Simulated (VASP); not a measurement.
Crystal: CdO.

```xyz
2
Lattice="0.0000 2.3015 2.3015 2.3015 0.0000 2.3015 2.3015 2.3015 0.0000" Properties=species:S:1:pos:R:3 pbc="T T T"
Cd    0.0000    0.0000    0.0000
O     2.3015    2.3015    2.3015
```

Base run:

```yaml
Program: VASP 6.6.1
Functional: PBE
Dispersion: D3(BJ)
Potentials_or_basis: VASP PAW PBE potentials, release 64 (Cd, O)
Cutoff: 600 eV
k_mesh: 10 × 10 × 10
Occupations: fermi-dirac, width 0.05 eV
Spin: no spin polarisation
```

Its results: band gap on the k mesh zero (bands 9 and 10 overlap by 0.31 eV); pressure 14.8 GPa.

Problem. After a change of settings the same cell gave: band gap on the k mesh zero (bands 9 and 10 overlap by 0.24 eV); pressure -0.3 GPa. Which change was it?
A. functional from PBE to revPBE; dispersion from D3(BJ) to D4
B. functional from PBE to RPBE
C. functional from PBE to BLYP; dispersion from D3(BJ) to none

Solution. B.

Caveats: semilocal functionals underestimate gaps, so a narrow gap can read as zero; the cell stands under pressure (at least some runs); the PAW data sets were made with another functional, which shifts forces and pressure a little (at least some runs).

Wall times with 2 atoms in the input: revPBE+D4 single point, 17 s; RPBE+D3(BJ) single point, 19 s; PBE+D3(BJ) single point, 46 s; BLYP single point, 47 s. They ran on one MPI rank of AMD EPYC 7R43 (Zen 3) or AMD EPYC 9R14 (Zen 4). Launch command: `mpirun -np 1 vasp_std > vasp.out`. This isn't a like-for-like benchmark. The hosts were shared, so the times are rough.
